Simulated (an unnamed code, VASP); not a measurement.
## Two plane-wave programs on SnO

```
CELL_PARAMETERS angstrom
3.82015 0.00030 0.00000
-0.00031 3.82015 0.00000
0.00000 0.00000 22.22608
ATOMIC_POSITIONS crystal
Sn 0.99995 0.99995 0.20246
Sn 0.49995 0.49995 0.30878
Sn 0.99995 0.99995 0.54724
Sn 0.49995 0.49995 0.65356
O 0.99995 0.49995 0.25562
O 0.49995 0.99995 0.25562
O 0.99995 0.49995 0.60040
O 0.49995 0.99995 0.60040
```

Alike in both runs: task single point; functional PBE; dispersion D3(BJ); k mesh 7 × 7 × 1; occupations gaussian, width 0.05 eV; no spin polarisation.

```csv
,VASP,unnamed code
version,VASP 6.6.1,unnamed code
potentials or method,"VASP PAW PBE potentials, release 64 (Sn_d, O)","scalar-relativistic, plane waves, PAW"
plane-wave cutoff (eV),520,420
valence electrons in the cell,80,80
```

```tsv
	VASP	unnamed code	unnamed code less VASP
gap on the k mesh at the Fermi level (eV)	2.76	2.80	+0.041
least direct gap on the mesh (eV)	2.79	2.83	+0.040
rms of the force components (eV/Å)	0.048	0.013	-0.0356
```

The unnamed code's warnings: structure snapped to symmetry, xc potential rough in thin density.

Cost of the runs:

- unnamed code: 21 s of wall time on 2 threads of an Arm Neoverse N1, started by `dft run input.yaml --threads 2 --pin off --max-ram 6144MiB --backend cpu --events-out ev --progress --plain --runs-dir out`.

Each run was timed once on a shared host, so it is rough. A run may also have computed things that aren't shown. The unnamed code was a development build. These times show the scale of the cost.
